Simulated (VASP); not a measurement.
Input of a VASP 6.6.1 run:

File INCAR:

```
SYSTEM = NiC6
PREC     = Accurate       ! precision mode
ENCUT    = 700            ! plane-wave cutoff, eV
EDIFF    = 1E-6           ! SCF threshold, eV
ISMEAR   = 0              ! smearing method
SIGMA    = 0.1            ! smearing width, eV
LREAL    = .False.        ! projectors in reciprocal space
LASPH    = .True.         ! aspherical terms in the spheres
NELM     = 120            ! most SCF steps
ALGO     = Normal         ! electronic algorithm
ISIF     = 2              ! what is computed and relaxed
LWAVE    = .False.        ! write WAVECAR
LCHARG   = .False.        ! write CHGCAR
GGA      = PE             ! functional
NBANDS   = 30             ! bands
GGA_COMPAT= .False.
```

The input KPOINTS:

```
Automatic mesh
0
Gamma
  6 6 4
  0 0 0
```

POSCAR

```
NiC6
1.0
    3.7374450722     -0.0076144747     -0.1753800821
   -0.6088986600      3.7156987703     -0.0006180100
   -1.5930099174     -0.5538143207      4.2624922168
Ni C
1 6
Direct
    0.7353229739      0.0659149595      0.9701998759
    0.5211112043      0.5004450813      0.9174346077
    0.4536173011      0.7946930195      0.4382976089
    0.5329688261      0.1754379797      0.4999097871
    0.8328564578      0.3524124415      0.3787539014
    0.2886838400      0.4584609317      0.5605487021
    0.6354393969      0.6526355866      0.2348555168
```

Potentials or basis: VASP PAW PBE potentials, release 64 (Ni_sv_GW, C).

Command:

```sh
$ cat potpaw_PBE.64/Ni_sv_GW/POTCAR potpaw_PBE.64/C/POTCAR > POTCAR
$ mpirun -np 1 vasp_std > vasp.out
```

(1) Estimate the largest force.

(2) What does it give for the pressure?

Answers

(1) 0.033 eV/Å.

(2) -0.3 GPa.

Cost: the PBE single point behind this (7 atoms in its input) took 2.6 min on one MPI rank of Intel Xeon Platinum 8559C (Emerald Rapids). The host was shared with other jobs, which can slow a run.
